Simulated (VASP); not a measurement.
Wanted: the native input for a VASP 6.6.1 run.

| Quantity | Value |
| --- | --- |
| Task | relaxation of cell and atoms |
| Functional | LDA |
| Potentials or basis | VASP PAW LDA potentials, release 64 (Cs_sv, H) |
| Cutoff | 500 eV |
| k mesh | 6 × 6 × 6 |
| Occupations | fermi-dirac, width 0.02 eV |
| Spin | no spin polarisation |
| Target pressure | 10 GPa |
| Dipole correction | no |
| Further INCAR settings | ALGO = Normal; EDIFF = 1e-07; IBRION = 2; EDIFFG = -0.01; NSW = 80; ISIF = 3 |

The structure of CsH lies in POSCAR:

```
CsH
1.0
    0.0000000000      3.1880000000      3.1880000000
    3.1880000000      0.0000000000      3.1880000000
    3.1880000000      3.1880000000      0.0000000000
Cs H
1 1
Direct
    0.0000000000      0.0000000000      0.0000000000
    0.5000000000      0.5000000000      0.5000000000
```

One way to write it, as run:

INCAR

```
ALGO = Normal
EDIFF = 1E-7
EDIFFG = -0.01
ENCUT = 500
GGA = CA
GGA_COMPAT = F
IBRION = 2
ISIF = 3
ISMEAR = -1
LASPH = T
LCHARG = F
LREAL = F
LWAVE = F
NELM = 120
NELMIN = 4
NSW = 80
PREC = Accurate
PSTRESS = 100.0
SIGMA = 0.02
```

KPOINTS

```
k-points
0
Gamma
  6 6 6
```

Potentials or basis: VASP PAW LDA potentials, release 64 (Cs_sv, H).

Run with:

```console
$ cat potpaw_LDA.64/Cs_sv/POTCAR potpaw_LDA.64/H/POTCAR > POTCAR
$ mpirun -np 1 vasp_std > vasp.out
```

It gave:

The relaxed volume is 19.21 Å³/atom. The relaxed cell is a = 3.788 Å, b = 3.788 Å, c = 3.788 Å, α = 60.00°, β = 60.00°, γ = 60.00° and the space group after relaxing (to 0.1 Å) is Fm-3m (No. 225). The energy change on relaxing (the run minimises the enthalpy) is +196.7 meV/atom, the ionic steps are 18 and the pressure after relaxing is 10.1 GPa. The band gap on the k mesh is 0.80 eV.

Caveat: the cell is relaxed towards a set pressure, so the run minimises the enthalpy, not the energy; the volume moved by over 15 % at a fixed basis, so the end points are rough; spin-orbit coupling is left out, which moves the levels of the heavy elements.

Wall time 82 s on 1 thread of Intel Xeon 8481C, with other jobs on the host, peak memory 0.18 GiB.
